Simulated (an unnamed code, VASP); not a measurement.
One calculation of AlAs, two programs

```xyz
2
Lattice="0.0000 2.8304 2.8304 2.8304 0.0000 2.8304 2.8304 2.8304 0.0000" Properties=species:S:1:pos:R:3 pbc="T T T"
As    4.2456    4.2456    4.2456
Al    0.0000    0.0000    0.0000
```

Alike in both runs: functional revPBE; k mesh 8 × 8 × 8; occupations fermi-dirac, width 0.05 eV; no spin polarisation.

```csv
,VASP,unnamed code
version,VASP 6.6.1,unnamed code
potentials or method,"VASP PAW PBE potentials, release 64 (As, Al), cutoff 500 eV","all-electron LAPW, scalar-relativistic"
task,single point,band structure
```

|  | VASP | unnamed code | unnamed code less VASP |
| --- | --- | --- | --- |
| gap on the k mesh at the Fermi level (eV) | 1.49 | 1.50 | +0.007 |
| least direct gap on the mesh (eV) | 2.16 | 2.16 | -0.006 |
| pressure (GPa) | 3.9 | 3.8 | -0.14 |

VASP's potentials were made for PBE, not for revPBE. The unnamed code ran all-electron here, and VASP with PAW potentials.

Time and hardware:

- unnamed code: 7.8 s of wall time on 1 thread of an Intel Xeon Platinum 8488C (Sapphire Rapids), started by `dft run input.yaml --threads 1 --pin off --max-ram 3072MiB --backend cpu --events-out ev --progress --plain --runs-dir out`.

Each run was timed once on a shared host, so it is rough. A run may also have computed things that aren't shown. The unnamed code was a development build. These times show the scale of the cost.
